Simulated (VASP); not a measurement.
# Ga3BAs4 (P-43m) in VASP: further runs

The runs below take Ga3BAs4 through single point, with PBE.

Everything below comes from runs of VASP 6.6.1. Logs are shortened: lines on timing, memory, paths and dates and some standing lists are left out, and cuts for length are marked.

**1. The cell of the first run**

The structure is cubic, space group P-43m (No. 215). The conventional cell has a = 5.503 Å, b = 5.503 Å, c = 5.503 Å, α = 90.00°, β = 90.00°, γ = 90.00°. Ga (site symmetry -42m) has 4 As at 2.46 Å within 3.3 Å. B (site symmetry -43m) has 4 As at 2.17 Å within 2.9 Å. Within 2.9 Å of As (site symmetry 3m) lie 1 B at 2.17 Å and 3 Ga at 2.46 Å.

**2. Single point, PBE**

The input, INCAR:

```
SYSTEM = Ga3BAs4
PREC = Accurate
ENCUT = 500
EDIFF = 1E-6
ISMEAR = 0
SIGMA = 0.1
LREAL = .FALSE.
LASPH = .TRUE.
NELM = 120
ALGO = Normal
ISIF = 2
LWAVE = .FALSE.
LCHARG = .TRUE.
GGA = PE
LELF = .TRUE.
LVHAR = .TRUE.
NBANDS = 41
GGA_COMPAT = .FALSE.
```

The input, KPOINTS:

```
Automatic mesh
0
G
  4 4 4
  0 0 0
```

The input, POSCAR:

```
Ga3BAs4
1.0
    5.5032029429      0.0000000000      0.0000000000
    0.0000000000      5.5032029429      0.0000000000
    0.0000000000      0.0000000000      5.5032029429
Ga B As
3 1 4
Direct
    0.0000000000      0.5000000000      0.5000000000
    0.5000000000      0.0000000000      0.5000000000
    0.5000000000      0.5000000000      0.0000000000
    0.0000000000      0.0000000000      0.0000000000
    0.7723738754      0.7723738754      0.2276261246
    0.7723738754      0.2276261246      0.7723738754
    0.2276261246      0.7723738754      0.7723738754
    0.2276261246      0.2276261246      0.2276261246
```

Potentials or basis: VASP PAW PBE potentials, release 64 (Ga_d, B, As).

The run is started by

```sh
$ cat potpaw_PBE.64/Ga_d/POTCAR potpaw_PBE.64/B/POTCAR potpaw_PBE.64/As/POTCAR > POTCAR
$ mpirun -np 1 vasp_std > vasp.out
```

OUTCAR:

```text
SYSTEM = Ga3BAs4
   PREC = Accurate
   ENCUT = 500
   EDIFF = 1E-6
   ISMEAR = 0
   LREAL = .FALSE.
   LASPH = .TRUE.
   NELM = 120
   ISIF = 2
   GGA = PE

 ion  position               nearest neighbor table
   1  0.000  0.500  0.500-   5 2.46   6 2.46   7 2.46   8 2.46
   2  0.500  0.000  0.500-   5 2.46   6 2.46   7 2.46   8 2.46
   3  0.500  0.500  0.000-   5 2.46   6 2.46   7 2.46   8 2.46
   4  0.000  0.000  0.000-   5 2.17   6 2.17   7 2.17   8 2.17
   5  0.772  0.772  0.228-   4 2.17   2 2.46   3 2.46   1 2.46
   6  0.772  0.228  0.772-   4 2.17   2 2.46   3 2.46   1 2.46
   7  0.228  0.772  0.772-   4 2.17   2 2.46   3 2.46   1 2.46
   8  0.228  0.228  0.228-   4 2.17   2 2.46   3 2.46   1 2.46

  LATTYP: Found a simple cubic cell.
 ALAT       =     5.5032029429

  Lattice vectors:

 A1 = (   5.5032029429,   0.0000000000,   0.0000000000)
 A2 = (   0.0000000000,   5.5032029429,   0.0000000000)
 A3 = (   0.0000000000,   0.0000000000,   5.5032029429)

Analysis of symmetry for initial positions (statically):
=====================================================================
 Subroutine PRICEL returns:
 Original cell was already a primitive cell.

 Routine SETGRP: Setting up the symmetry group for a
 simple cubic supercell.

 Subroutine GETGRP returns: Found 24 space group operations
 (whereof 24 operations were pure point group operations)
 out of a pool of 48 trial point group operations.

The static configuration has the point symmetry T_d .

Analysis of symmetry for dynamics (positions and initial velocities):
=====================================================================
 Subroutine PRICEL returns:
 Original cell was already a primitive cell.

 Routine SETGRP: Setting up the symmetry group for a
 simple cubic supercell.

 Subroutine GETGRP returns: Found 24 space group operations
 (whereof 24 operations were pure point group operations)
 out of a pool of 48 trial point group operations.

The dynamic configuration has the point symmetry T_d .

 Subroutine INISYM returns: Found 24 space group operations
 (whereof 24 operations are pure point group operations),
 and found     1 'primitive' translations

----------------------------------------------------------------------------------------

                                     Primitive cell

  volume of cell :     166.6658

  direct lattice vectors                    reciprocal lattice vectors
     5.503202943  0.000000000  0.000000000     0.181712361  0.000000000  0.000000000
[... 89 lines left out ...]
   ISIF   =      2    stress and relaxation
   ISYM   =      2    0-nonsym 1-usesym 2-fastsym
   POTIM  = 0.5000    time-step for ionic-motion
   TEBEG  =    0.0;   TEEND  =   0.0 temperature during run
   PSTRESS=    0.0 pullay stress
   NELECT =      62.0000    total number of electrons
   NUPDOWN=      -1.0000    fix difference up-down
   EMIN   =  10.00;   EMAX   =-10.00  energy-range for DOS
   EFERMI =   0.00;   METHOD = LEGACY
   ISMEAR =     0;   SIGMA  =   0.10  broadening in eV -4-tet -1-fermi 0-gaus
   EFERMI_NEDOS =   21; number of points for ismear=-14 and -15
   IALGO  =     38    algorithm
   IMIX   =      4    mixing-type and parameters
     AMIX     =   0.40;   BMIX     =  1.00
     AMIX_MAG =   1.60;   BMIX_MAG =  1.00
  volume/ion in A,a.u.               =      20.83       140.59
  Fermi-wavevector in a.u.,A,eV,Ry     =   1.177398  2.224959 18.861286  1.386265
  Thomas-Fermi vector in A             =   2.313745
   LORBIT       =      0    0 simple, 1 ext, 2 COOP (PROOUT), +10 PAW based schemes
   GGA     = PE    functional components
   LHFCALC =     F    Hartree Fock is set to
   AEXX    =    0.0000 exact exchange contribution
   IVDW    =     0    specifies the selected vdW correction
   LEPSILON=     F    determine dielectric tensor
   LRPA    =     F    only Hartree local field effects (RPA)
 non-spin polarized calculation
 Gauss-broadening in eV      SIGMA  =   0.10
  energy-cutoff  :      500.00
  volume of cell :      166.67
 maximum number of plane-waves:      4260
   NGX = 21   NGY = 21   NGZ = 21

 number of electron      62.0000018 magnetization

 Free energy of the ion-electron system (eV)
  ---------------------------------------------------
  ext. energy  EPLUGINS =         0.00000000
  ---------------------------------------------------
  free energy    TOTEN  =       -35.29994243 eV

  energy without entropy =      -35.29994045  energy(sigma->0) =      -35.29994144

 E-fermi :   4.4540     XC(G=0):  -9.6890

 val. band max:        4.1736556416   @ k =   0.0000   0.0000   0.0000
 cond. band min:       4.7153063779   @ k =   0.5000   0.5000   0.5000
 fundamental gap:      0.5416507364
 Fermi energy:         4.4540253923

 k-point     1 :       0.0000    0.0000    0.0000
  band No.  band energies     occupation
      1     -10.7378      2.00000
      2     -10.7378      2.00000
      3     -10.7378      2.00000
      4     -10.6405      2.00000
      5     -10.6304      2.00000
      6     -10.6304      2.00000
[... 429 lines left out ...]
     40       8.4618      0.00000
     41       9.2155      0.00000

------------------------ aborting loop because EDIFF is reached ----------------------------------------

  FORCE on cell =-STRESS in cart. coord.  units (eV):
  Direction    XX          YY          ZZ          XY          YZ          ZX
  --------------------------------------------------------------------------------------
  -------------------------------------------------------------------------------------
  Total        0.5353666      0.5353666      0.5353666      0.0000000      0.0000000      0.0000000
  in kB        5.1465390      5.1465390      5.1465390      0.0000000      0.0000000      0.0000000
  external PRESSURE =       5.1465390 kB  Pullay stress =       0.0000000 kB

 VOLUME and BASIS-vectors are now :
 -----------------------------------------------------------------------------
  energy-cutoff  :      500.00
  volume of cell :      166.67
      direct lattice vectors                 reciprocal lattice vectors
     5.503202943  0.000000000  0.000000000     0.181712361  0.000000000  0.000000000
     0.000000000  5.503202943  0.000000000     0.000000000  0.181712361  0.000000000
     0.000000000  0.000000000  5.503202943     0.000000000  0.000000000  0.181712361

 POSITION                                       TOTAL-FORCE (eV/Angst)
 -----------------------------------------------------------------------------------
      0.00000      2.75160      2.75160         0.000000     -0.000000      0.000000
      2.75160      0.00000      2.75160        -0.000000     -0.000000      0.000000
      2.75160      2.75160      0.00000         0.000000     -0.000000      0.000000
      0.00000      0.00000      0.00000        -0.000000      0.000000      0.000000
      4.25053      4.25053      1.25267        -0.006110     -0.006110      0.006110
      4.25053      1.25267      4.25053        -0.006110      0.006110     -0.006110
      1.25267      4.25053      4.25053         0.006110     -0.006110     -0.006110
      1.25267      1.25267      1.25267         0.006110      0.006110      0.006110
 -----------------------------------------------------------------------------------
    total drift:                                0.000000      0.000000      0.000000

  FREE ENERGIE OF THE ION-ELECTRON SYSTEM (eV)
  ---------------------------------------------------
  free  energy   TOTEN  =       -35.2999424253 eV

  energy  without entropy=      -35.2999404477  energy(sigma->0) =      -35.29994144
```

Run time: 96 s. Hardware: 1 thread of Intel Xeon 8481C, shared host; peak memory 0.26 GiB.

What came out:

| Property | Result |
| --- | --- |
| Free energy | -35.2999 eV |
| Pressure | 0.5 GPa |
| Largest force | 0.011 eV/Å |
| Band gap on the k mesh | 0.54 eV (least direct gap 0.64 eV) |

Forces in eV/Å, atoms in the order of the input:
```
Ga   0.000  0.000  0.000
Ga   0.000  0.000  0.000
Ga   0.000  0.000  0.000
B    0.000  0.000  0.000
As  -0.006 -0.006  0.006
As  -0.006  0.006 -0.006
As   0.006 -0.006 -0.006
As   0.006  0.006  0.006
```

Caveat: semilocal functionals underestimate gaps, and a narrow one can read as zero. A k mesh can miss the band edges.

**3. Single point, PBE**

This run uses another cell than the first one, of 20.92 Å³/atom.

The input, INCAR:

```
SYSTEM = Ga3BAs4
ALGO = Normal
EDIFF = 1E-6
ENCUT = 500
GGA = PE
GGA_COMPAT = .False.
ISIF = 2
ISMEAR = 0
LASPH = .True.
LCHARG = .False.
LREAL = .False.
LWAVE = .False.
NBANDS = 41
NELM = 120
PREC = Accurate
SIGMA = 0.1
```

The input, KPOINTS:

```
k-points
0
Gamma
  4 4 4
  0 0 0
```

The input, POSCAR:

```
Ga3BAs4
1.0
    5.5112444114      0.0000000000      0.0000000000
    0.0000000000      5.5112444114      0.0000000000
    0.0000000000      0.0000000000      5.5112444114
Ga B As
3 1 4
Direct
    0.0000000000      0.5000000000      0.5000000000
    0.5000000000      0.0000000000      0.5000000000
    0.5000000000      0.5000000000      0.0000000000
    0.0000000000      1.0000000000      1.0000000000
    0.7724101354      0.7724101354      0.2275898646
    0.7724101354      0.2275898646      0.7724101354
    0.2275898646      0.7724101354      0.7724101354
    0.2275898646      0.2275898646      0.2275898646
```

Potentials or basis: VASP PAW PBE potentials, release 64 (Ga_d, B, As).

The run is started by

```sh
$ cat potpaw_PBE.64/Ga_d/POTCAR potpaw_PBE.64/B/POTCAR potpaw_PBE.64/As/POTCAR > POTCAR
$ mpirun -np 1 vasp_std > vasp.out
```

Run time: 63 s. Hardware: 1 thread of Intel Xeon (Emerald Rapids), shared host; peak memory 0.26 GiB.

It converged, with:

* Free energy: -35.3016 eV
* Pressure: 0.2 GPa
* Largest force: 0.015 eV/Å
* Band gap on the k mesh: 0.53 eV (least direct gap 0.61 eV)

Forces on the atoms (eV/Å):
```
Ga   0.000  0.000  0.000
Ga   0.000  0.000  0.000
Ga   0.000  0.000  0.000
B    0.000  0.000  0.000
As  -0.009 -0.009  0.009
As  -0.009  0.009 -0.009
As   0.009 -0.009 -0.009
As   0.009  0.009  0.009
```

Levels at points of the mesh, in eV from the valence-band top:
| k point | band 28 | band 29 | band 30 | band 31 | band 32 | band 33 | band 34 | band 35 |
| --- | --- | --- | --- | --- | --- | --- | --- | --- |
| (0.00, 0.00, 0.00) | -2.60 | 0.00 | 0.00 | 0.00 | 0.61 | 1.20 | 1.20 | 1.41 |
| (0.50, 0.00, 0.00) | -2.14 | -2.14 | -1.29 | -1.29 | 1.59 | 1.83 | 3.14 | 3.19 |
| (0.50, 0.50, 0.00) | -1.71 | -1.71 | -1.29 | -0.57 | 1.81 | 2.30 | 3.22 | 3.22 |
| (0.50, 0.50, 0.50) | -0.97 | -0.97 | -0.71 | -0.71 | 0.53 | 1.04 | 1.04 | 1.04 |

Caveat: semilocal functionals underestimate gaps, and a narrow one can read as zero. A k mesh can miss the band edges.
